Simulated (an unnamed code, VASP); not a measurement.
# Zr4H: VASP beside the unnamed code

```xyz
10
Lattice="6.6349 0.0000 0.0000 0.0000 3.9127 3.6848 0.0000 -3.9127 3.6848" Properties=species:S:1:pos:R:3 pbc="T T T"
Zr    3.3175   -1.7177    2.8617
Zr    0.0000    1.7555    2.8354
Zr    1.5689    0.0000    0.7989
Zr    4.9112    0.0000    4.9469
Zr    3.3175    1.7177    2.8617
Zr    0.0000   -1.7555    2.8354
Zr    1.7237    0.0000    4.9469
Zr    5.0661    0.0000    0.7989
H     0.0000    0.0000    3.8702
H     3.3175    0.0000    6.4474
```

Change from the starting cell: the structure that the rattled cell fell into.

Alike in both runs: functional PBE; k mesh 4 × 4 × 4; occupations gaussian, width 0.1 eV; no spin polarisation.

The unnamed code relaxed the structure, and its values are those at the end. VASP's run is a single point on that final structure, the one shown.

|  | VASP | unnamed code |
| --- | --- | --- |
| version | VASP 6.6.1 | unnamed code |
| potentials or method | VASP PAW PBE potentials, release 64 (Zr_sv, H) | scalar-relativistic, plane waves, PAW |
| plane-wave cutoff (eV) | 520 | 420 |
| valence electrons in the cell | 98 | 98 |

```csv
,VASP,unnamed code,unnamed code less VASP
gap on the k mesh at the Fermi level (eV),none,none,-
pressure (GPa),-0.1,-0.1,-0.01
rms of the force components (eV/Å),0.008,0.007,-0.0006
```

A gap of «none» marks a metal or a gap that the smearing closes.

Run times:

- unnamed code: 232 s of wall time on 1 thread of an Arm Neoverse V1, started by `dft run input.yaml --threads 1 --pin off --max-ram 2560MiB --backend cpu --events-out ev --progress --plain --runs-dir out`.

Each time is that of a single run on a host shared with other jobs, which can slow it. The unnamed code's time covers its whole relaxation, of 8 steps. The unnamed code was a development build. These times show the scale of the cost.
